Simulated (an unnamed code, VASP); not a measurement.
## Al3Si2N3: VASP beside the unnamed code

```
CELL_PARAMETERS angstrom
3.30107 1.90588 2.75893
-3.30107 1.90588 2.75893
0.00000 -3.81175 2.75893
ATOMIC_POSITIONS crystal
Al 0.47145 0.02418 0.47145
Al 0.02418 0.47145 0.47145
Al 0.47145 0.47145 0.02418
Si 0.02162 0.02162 0.02162
Si 0.75647 0.75647 0.75647
N 0.24109 0.77267 0.24109
N 0.77267 0.24109 0.24109
N 0.24109 0.24109 0.77267
```

Alike in both runs: functional PBE; k mesh 4 × 4 × 4; occupations gaussian, width 0.2 eV; no spin polarisation.

The unnamed code relaxed the structure, and its values are those at the end. VASP's run is a single point on that final structure, the one shown.

|  | VASP | unnamed code |
| --- | --- | --- |
| version | VASP 6.6.1 | unnamed code |
| potentials or method | VASP PAW PBE potentials, release 64 (Al, Si, N) | scalar-relativistic, plane waves, PAW |
| plane-wave cutoff (eV) | 600 | 420 |
| valence electrons in the cell | 32 | 32 |

```tsv
	VASP	unnamed code	unnamed code less VASP
gap on the k mesh at the Fermi level (eV)	none	none	-
pressure (GPa)	-0.1	0.1	+0.21
rms of the force components (eV/Å)	0.019	0.017	-0.0012
```

A gap of «none» marks a metal or a gap that the smearing closes.

Time and hardware:

|  | VASP | unnamed code |
| --- | --- | --- |
| wall time | not given | 7.8 s |
| run on | 1 core | 1 thread |
| processor | Intel Xeon (Emerald Rapids) | AMD EPYC 9R45 (Zen 5) |
| launch command | `mpirun -np 1 vasp_std > vasp.out` | `dft run input.yaml --threads 1 --pin off --max-ram 2560MiB --backend cpu --events-out ev --progress --plain --runs-dir out` |

Each run was timed once on a shared host, so it is rough. The unnamed code's time covers its whole relaxation, of 6 steps. The unnamed code was a development build.
